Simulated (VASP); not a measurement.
**ScAlN2: single point with PBEsol**

The system is ScAlN2.

```
CELL_PARAMETERS angstrom
-3.46665 0.00000 0.00000
0.00000 6.16717 0.03431
1.73333 -3.11432 -4.30012
ATOMIC_POSITIONS crystal
Sc 0.99570 0.32614 0.99139
Sc 0.75430 0.42386 0.50861
Al 0.50483 0.84239 0.00967
Al 0.24517 0.90761 0.49033
N 0.74340 0.06276 0.48681
N 0.25338 0.60483 0.50675
N 0.49662 0.14517 0.99325
N 0.00660 0.68724 0.01319
```

| Quantity | Value |
| --- | --- |
| Program | VASP 6.6.1 |
| Task | single point |
| Functional | PBEsol |
| Potentials or basis | VASP PAW PBE potentials, release 64 (Sc_sv, Al, N) |
| Cutoff | 600 eV |
| k mesh | 12 × 8 × 12 |
| Occupations | gaussian, width 0.02 eV |
| Spin | no spin polarisation |
| Dipole correction | no |
| Further INCAR settings | ALGO = Normal; EDIFF = 1e-06; NBANDS = 34 |

| Quantity | Value |
| --- | --- |
| Pressure | 0.4 GPa |
| Largest force | 0.063 eV/Å |
| Band gap on the k mesh | 1.41 eV (least direct gap 2.46 eV) |

Forces in eV/Å, atoms in the order of the input:
```
Sc   0.000  0.017 -0.001
Sc   0.000 -0.017  0.001
Al   0.000 -0.006 -0.002
Al   0.000  0.006  0.002
N    0.000 -0.040  0.038
N    0.000  0.051 -0.037
N    0.000 -0.051  0.037
N    0.000  0.040 -0.038
```

Stress tensor (GPa, compression positive):
```
 0.38  0.00  0.00
 0.00  0.41 -0.04
 0.00 -0.04  0.54
```

Levels at points of the mesh, in eV from the valence-band top:
```tsv
k point	band 21	band 22	band 23	band 24	band 25	band 26	band 27	band 28
(0.00, 0.00, 0.00)	-2.07	-2.00	-1.91	0.00	2.46	3.21	3.35	3.45
(0.50, 0.00, 0.00)	-2.14	-2.05	-1.14	-1.06	2.59	2.60	2.97	3.26
(0.00, 0.50, 0.00)	-1.97	-1.67	-1.65	-1.13	3.00	3.43	3.79	4.11
(0.50, 0.50, 0.00)	-1.90	-1.73	-1.67	-0.89	2.38	2.45	3.38	3.43
(0.00, 0.00, 0.50)	-2.51	-2.16	-1.97	-1.22	2.71	3.12	3.56	4.00
(0.00, 0.50, 0.50)	-1.96	-1.74	-1.56	-1.08	2.71	3.02	3.77	4.60
```

Run time: 15 min on 1 thread of Intel(R) Xeon(R) 6975P-C (Granite Rapids), with other jobs on the host, peak memory 1 GiB.

Caveat: the PAW data sets were made with another functional, which shifts forces and pressure a little. A k mesh can miss the band edges.
